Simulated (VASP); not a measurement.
# Al3GaAs4 (Cm) in VASP: single point with PBE0

Aim: the single point of Al3GaAs4 with PBE0.

Everything below comes from runs of VASP 6.6.1. Logs are shortened: lines on timing, memory, paths and dates and some standing lists are left out, and cuts for length are marked.

**1. The cell of the first run**

The structure is monoclinic, space group Cm (No. 8). Conventional cell: a = 13.310 Å, b = 4.016 Å, c = 6.948 Å, α = 90.00°, β = 100.06°, γ = 90.00°. Al (site symmetry m) has 4 As at 2.46 Å within 3.2 Å. Al (site symmetry m) has 4 As at 2.46 Å within 3.2 Å. Within 3.2 Å of Al (site symmetry m) lie 4 As at 2.46 Å. Within 3.2 Å of Ga (site symmetry m) lie 4 As at 2.46 Å. Within 3.2 Å of As (site symmetry m) lie 3 Al at 2.46 Å and 1 Ga at 2.46 Å. As (site symmetry m) has 4 Al at 2.46 Å within 3.2 Å. As (site symmetry m) has 3 Al at 2.46 Å and 1 Ga at 2.46 Å within 3.2 Å. Within 3.2 Å of As (site symmetry m) lie 2 Al at 2.46 Å and 2 Ga at 2.46 Å.

**2. Single point, PBE0**

POSCAR reads:

```
Al3GaAs4
1.0
    6.6548864642     -2.0081676573     -0.0020383609
    6.6548864642      2.0081676573     -0.0020383609
   -1.2120759796      0.0000000000      6.8416559876
Al Ga As
3 1 4
Direct
    0.0002360241      0.0002360241      0.0002358555
    0.5002303334      0.5002303334      0.4998072213
    0.2496328690      0.2496328690      0.7503465703
    0.7500006113      0.7500006113      0.2498914746
    0.5623842110      0.5623842110      0.1872654341
    0.0622167530      0.0622167530      0.6873541220
    0.8126054063      0.8126054063      0.9371196370
    0.3126937918      0.3126937918      0.4379796852
```

INCAR.step1 reads:

```
  ALGO = Normal
  EDIFF = 1E-5
  ENCUT = 520
  GGA = PE
  ISIF = 2
  ISMEAR = 0
  KPAR = 2
  LASPH = True
  LCHARG = False
  LREAL = False
  LWAVE = True
  NBANDS = 31
  NELM = 60
  PREC = Accurate
  SIGMA = 0.01
```

INCAR.step2 reads:

```
  AEXX = 0.25
  ALGO = Normal
  EDIFF = 1E-7
  ENCUT = 520
  GGA = PE
  ISIF = 2
  ISMEAR = 0
  ISTART = 1
  KPAR = 2
  LASPH = True
  LCHARG = False
  LHFCALC = True
  LREAL = False
  LWAVE = False
  NBANDS = 31
  NELM = 60
  PREC = Accurate
  PRECFOCK = Fast
  SIGMA = 0.01
```

KPOINTS reads:

```
k-points
0
Gamma
  4 4 2
```

Potentials or basis: VASP PAW PBE potentials, release 64 (Al, Ga_d, As).

On the command line:

```bash
> cat potpaw_PBE.64/Al/POTCAR potpaw_PBE.64/Ga_d/POTCAR potpaw_PBE.64/As/POTCAR > POTCAR
> cp INCAR.step1 INCAR
> mpirun -np 2 vasp_std > vasp.out
> cp INCAR.step2 INCAR
> mpirun -np 2 vasp_std > vasp.out
```

OUTCAR:

```text
AEXX = 0.25
   EDIFF = 1E-7
   ENCUT = 520
   GGA = PE
   ISIF = 2
   ISMEAR = 0
   ISTART = 1
   LASPH = True
   LHFCALC = True
   LREAL = False
   NELM = 60
   PREC = Accurate
   PRECFOCK = Fast

 ion  position               nearest neighbor table
   1  0.000  0.000  0.000-   5 2.46   5 2.46   6 2.46   7 2.46
   2  0.500  0.500  0.500-   5 2.46   6 2.46   6 2.46   8 2.46
   3  0.250  0.250  0.750-   6 2.46   7 2.46   7 2.46   8 2.46
   4  0.750  0.750  0.250-   5 2.46   7 2.46   8 2.46   8 2.46
   5  0.562  0.562  0.187-   2 2.46   1 2.46   1 2.46   4 2.46
   6  0.062  0.062  0.687-   3 2.46   1 2.46   2 2.46   2 2.46
   7  0.813  0.813  0.937-   3 2.46   3 2.46   1 2.46   4 2.46
   8  0.313  0.313  0.438-   2 2.46   3 2.46   4 2.46   4 2.46

  LATTYP: Found a base centered monoclinic cell.
 ALAT       =    13.3097735527
 B/A-ratio  =     0.3017583506
 C/A-ratio  =     0.5220368995
 COS(beta)  =    -0.1747463699

  Lattice vectors:

 A1 = (   6.6548864642,  -2.0081676573,  -0.0020383609)
 A2 = (   6.6548864642,   2.0081676573,  -0.0020383609)
 A3 = (  -1.2120759796,   0.0000000000,   6.8416559876)

Analysis of symmetry for initial positions (statically):
=====================================================================
 Subroutine PRICEL returns:
 Original cell was already a primitive cell.

 Routine SETGRP: Setting up the symmetry group for a
 base centered monoclinic supercell.

 Subroutine GETGRP returns: Found  2 space group operations
 (whereof  2 operations were pure point group operations)
 out of a pool of  4 trial point group operations.

The static configuration has the point symmetry C_1h.

Analysis of symmetry for dynamics (positions and initial velocities):
=====================================================================
 Subroutine PRICEL returns:
 Original cell was already a primitive cell.

 Routine SETGRP: Setting up the symmetry group for a
 base centered monoclinic supercell.

 Subroutine GETGRP returns: Found  2 space group operations
 (whereof  2 operations were pure point group operations)
 out of a pool of  4 trial point group operations.

The dynamic configuration has the point symmetry C_1h.

 Subroutine INISYM returns: Found  2 space group operations
 (whereof  2 operations are pure point group operations),
 and found     1 'primitive' translations
[... 106 lines left out ...]
   PSTRESS=    0.0 pullay stress
   NELECT =      42.0000    total number of electrons
   NUPDOWN=      -1.0000    fix difference up-down
   EMIN   =  10.00;   EMAX   =-10.00  energy-range for DOS
   EFERMI =   0.00;   METHOD = LEGACY
   ISMEAR =     0;   SIGMA  =   0.01  broadening in eV -4-tet -1-fermi 0-gaus
   EFERMI_NEDOS =   21; number of points for ismear=-14 and -15
   IALGO  =     38    algorithm
   IMIX   =      1    mixing-type and parameters
     AMIX     =   0.40;   BMIX     =  1.00
     AMIX_MAG =   1.60;   BMIX_MAG =  1.00
  volume/ion in A,a.u.               =      22.86       154.25
  Fermi-wavevector in a.u.,A,eV,Ry     =   1.002586  1.894614 13.676299  1.005180
  Thomas-Fermi vector in A             =   2.135083
   LORBIT       =      0    0 simple, 1 ext, 2 COOP (PROOUT), +10 PAW based schemes
   GGA     = PE    functional components
   LHFCALC =     T    Hartree Fock is set to
   PRECFOCK=fast      Normal, Fast or Accurate (Low or Medium for compatibility)
   ENCUT4O =  -1.0   cutoff for four orbital integrals eV
   NKREDX  =     1    reduce k-point grid by
   NKREDY  =     1    reduce k-point grid by
   NKREDZ  =     1    reduce k-point grid by
   AEXX    =    0.2500 exact exchange contribution
   HFSCREEN=    0.0000 screening length (either q_TF or 0.3 A-1)
   HFSCREENC=   0.0000 screening length for correlation (either q_TF or 0.3 A-1)
   ENCUTFOCK=  -1.0 apply spherical cutoff to Coloumb kernel
   IVDW    =     0    specifies the selected vdW correction
   LEPSILON=     F    determine dielectric tensor
   LRPA    =     F    only Hartree local field effects (RPA)
 non-spin polarized calculation
 Gauss-broadening in eV      SIGMA  =   0.01
  energy-cutoff  :      520.00
  volume of cell :      182.86
 maximum number of plane-waves:      4948
 NGX is ok and might be reduce to    54
  NGX = 28; NGY = 28; NGZ = 28

 number of electron      42.0000007 magnetization

 Free energy of the ion-electron system (eV)
  ---------------------------------------------------
  ext. energy  EPLUGINS =         0.00000000
  ---------------------------------------------------
  free energy    TOTEN  =       -46.23481808 eV

  energy without entropy =      -46.23481808  energy(sigma->0) =      -46.23481808

 E-fermi :   3.1053     XC(G=0):  -7.2418

 val. band max:        3.0491790360   @ k =   0.0000   0.0000   0.0000
 cond. band min:       5.7892044045   @ k =   0.5000   0.5000   0.0000
 fundamental gap:      2.7400253685
 Fermi energy:         3.1052851555

 k-point     1 :       0.0000    0.0000    0.0000
  band No.  band energies     occupation
      1     -14.0917      2.00000
      2     -14.0769      2.00000
      3     -14.0508      2.00000
      4     -14.0035      2.00000
      5     -13.9930      2.00000
      6     -10.3109      2.00000
[... 465 lines left out ...]
     30       9.5593      0.00000
     31       9.6271      0.00000

------------------------ aborting loop because EDIFF is reached ----------------------------------------

  FORCE on cell =-STRESS in cart. coord.  units (eV):
  Direction    XX          YY          ZZ          XY          YZ          ZX
  --------------------------------------------------------------------------------------
  -------------------------------------------------------------------------------------
  Total       -0.2996187      0.3610148     -0.3473286      0.0000000      0.0000000      0.0154214
  in kB       -2.6252536      3.1632046     -3.0432865      0.0000000      0.0000000      0.1351216
  external PRESSURE =      -0.8351118 kB  Pullay stress =       0.0000000 kB

 VOLUME and BASIS-vectors are now :
 -----------------------------------------------------------------------------
  energy-cutoff  :      520.00
  volume of cell :      182.86
      direct lattice vectors                 reciprocal lattice vectors
     6.654886464 -2.008167657 -0.002038361     0.075136839 -0.248983195  0.013311333
     6.654886464  2.008167657 -0.002038361     0.075136839  0.248983195  0.013311333
    -1.212075980  0.000000000  6.841655988     0.000044772  0.000000000  0.146171376

 POSITION                                       TOTAL-FORCE (eV/Angst)
 -----------------------------------------------------------------------------------
      0.00286      0.00000      0.00161        -0.011476      0.000000     -0.015216
      6.05215      0.00000      3.41747        -0.014054      0.000000     -0.009145
      2.41308      0.00000      5.13260         0.014500      0.000000     -0.020998
      9.67945      0.00000      1.70661         0.003201      0.000000     -0.014591
      7.25823      0.00000      1.27891        -0.013551      0.000000      0.009172
     -0.00503      0.00000      4.70239         0.002478      0.000000      0.008899
      9.67973      0.00000      6.40814         0.005625      0.000000     -0.000745
      3.63102      0.00000      2.99523         0.013276      0.000000      0.042624
 -----------------------------------------------------------------------------------
    total drift:                               -0.000221      0.000001     -0.000121

  FREE ENERGIE OF THE ION-ELECTRON SYSTEM (eV)
  ---------------------------------------------------
  free  energy   TOTEN  =       -46.2348180751 eV

  energy  without entropy=      -46.2348180751  energy(sigma->0) =      -46.23481808
```

It took 35 min on 2 MPI ranks of Intel Xeon Platinum 8259CL at 2.50GHz (Skylake/Cascade Lake), shared host; peak memory 0.48 GiB.

What came out:

- Free energy: -46.2348 eV
- Pressure: -0.1 GPa
- Largest force: 0.045 eV/Å
- Band gap on the k mesh: 2.74 eV (least direct gap 2.88 eV)

Forces on the atoms (eV/Å):
```
Al  -0.011  0.000 -0.015
Al  -0.014  0.000 -0.009
Al   0.015  0.000 -0.021
Ga   0.003  0.000 -0.015
As  -0.014  0.000  0.009
As   0.002  0.000  0.009
As   0.006  0.000 -0.001
As   0.013  0.000  0.043
```

Stress tensor (GPa, compression positive):
```
-0.26  0.00  0.01
 0.00  0.32  0.00
 0.01  0.00 -0.30
```

Caveat: the k points lie up to 0.46 Å⁻¹ apart; the PAW data sets were made with another functional, which shifts forces and pressure a little.
